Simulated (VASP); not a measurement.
Here is a VASP 6.6.1 calculation.

File INCAR:

```
SYSTEM = KI
  ALGO = Normal
  EDIFF = 1E-6
  ENCUT = 500
  GGA = PS
  GGA_COMPAT = .FALSE.
  ISIF = 2
  ISMEAR = 0
  LASPH = .TRUE.
  LCHARG = .FALSE.
  LREAL = .FALSE.
  LWAVE = .FALSE.
  NBANDS = 15
  NELM = 120
  PREC = Accurate
  SIGMA = 0.01
```

File KPOINTS:

```
k-points
0
G
  2 2 2
  0 0 0
```

File POSCAR:

```
KI
1.0
    0.0000000000      3.5445661365      3.5445661365
    3.5445661365      0.0000000000      3.5445661365
    3.5445661365      3.5445661365      0.0000000000
K I
1 1
Direct
    0.0000000000      0.0000000000      0.0000000000
    0.5000000000      0.5000000000      0.5000000000
```

Potentials or basis: VASP PAW PBE potentials, release 64 (K_sv, I).

The run is started by

```console
$ cat potpaw_PBE.64/K_sv/POTCAR potpaw_PBE.64/I/POTCAR > POTCAR
$ mpirun -np 1 vasp_std > vasp.out
```

(1) Estimate the pressure.

(2) What does it give for the band gap on the k mesh?

## Answers

(1) 0.3 GPa.

(2) 3.76 eV.

Caveat: the k points lie up to 0.77 Å⁻¹ apart; the PAW data sets were made with another functional, which shifts forces and pressure a little; spin-orbit coupling is left out, which moves the levels of the heavy elements.

The PBEsol single point behind this (2 atoms in its input) took 8.3 s on one MPI rank of Intel Xeon Platinum 8375C (Ice Lake). The host was shared with other jobs, which can slow a run.
